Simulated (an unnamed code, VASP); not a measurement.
## One calculation of As, two programs

INCAR

```
PREC = Accurate
ENCUT = 510
EDIFF = 1E-6
ISMEAR = 0
SIGMA = 0.15
LREAL = F
LASPH = T
NELM = 120
ALGO = Normal
ISIF = 2
LWAVE = F
LCHARG = F
GGA = PS
NBANDS = 22
GGA_COMPAT = F
```

The input KPOINTS:

```
regular mesh
0
Gamma
  18 18 18
```

The input POSCAR:

```
As
1.0
    1.8515532156      1.0689947475      3.5380565500
   -1.8515532156      1.0689947475      3.5380565500
    0.0000000000     -2.1379894949      3.5380565500
As
2
Direct
    0.2275400000      0.2275400000      0.2275400000
    0.7724600000      0.7724600000      0.7724600000
```

Input for the unnamed code:

```yaml
crystal:
  lattice:
    - [1.8515532156, 1.0689947475, 3.53805655]
    - [-1.8515532156, 1.0689947475, 3.53805655]
    - [0.0, -2.1379894949, 3.53805655]
  atoms:
    - { symbol: As, position: [0.22754, 0.22754, 0.22754] }
    - { symbol: As, position: [0.77246, 0.77246, 0.77246] }
basis:
  ecutwfc: 420
kpoints:
  mp_grid: { grid: [18, 18, 18] }
hamiltonian:
  xc: pbesol
scf:
  occupations: { method: gaussian, width: 0.15 }
output:
  forces: true
  stress: true
  eigenvalues: true
```

Change from the starting cell: strain -0.015 along x and y, +0.015 along z, atoms carried along.

Alike in both runs: task single point; functional PBEsol; k mesh 18 × 18 × 18; occupations gaussian, width 0.15 eV; no spin polarisation.

|  | VASP | unnamed code |
| --- | --- | --- |
| version | VASP 6.6.1 | unnamed code |
| potentials or method | VASP PAW PBE potentials, release 64 (As_d) | scalar-relativistic, plane waves, PAW |
| plane-wave cutoff (eV) | 510 | 420 |
| valence electrons in the cell | 30 | 30 |

|  | VASP | unnamed code | unnamed code less VASP |
| --- | --- | --- | --- |
| gap on the k mesh at the Fermi level (eV) | none | none | - |
| pressure (GPa) | 2.0 | 1.8 | -0.19 |
| traceless stress, the component that is largest in VASP (GPa) | -1.61 | -1.59 | +0.014 |
| rms of the force components (eV/Å) | 0.126 | 0.121 | -0.0050 |

VASP's potentials were made for PBE, not for PBEsol. Atom by atom the forces differ by 0.005 eV/Å (rms over components). A gap of «none» marks a metal or a gap that the smearing closes. With one functional, cell and mesh, what is left measures potentials, basis and numerics.

How long it took:

|  | unnamed code | VASP |
| --- | --- | --- |
| wall time | 18 s | not given |
| run on | 1 thread | 1 core |
| processor | Arm Neoverse V2 | Intel Xeon Platinum 8259CL (Skylake/Cascade Lake) |
| launch command | `dft run input.yaml --threads 1 --pin off --max-ram 2560MiB --backend cpu --events-out ev --progress --plain --runs-dir out` | `mpirun -np 1 vasp_std > vasp.out` |

Each time is that of a single run on a host shared with other jobs, which can slow it. A time includes anything else that the run computed. The unnamed code was a development build.
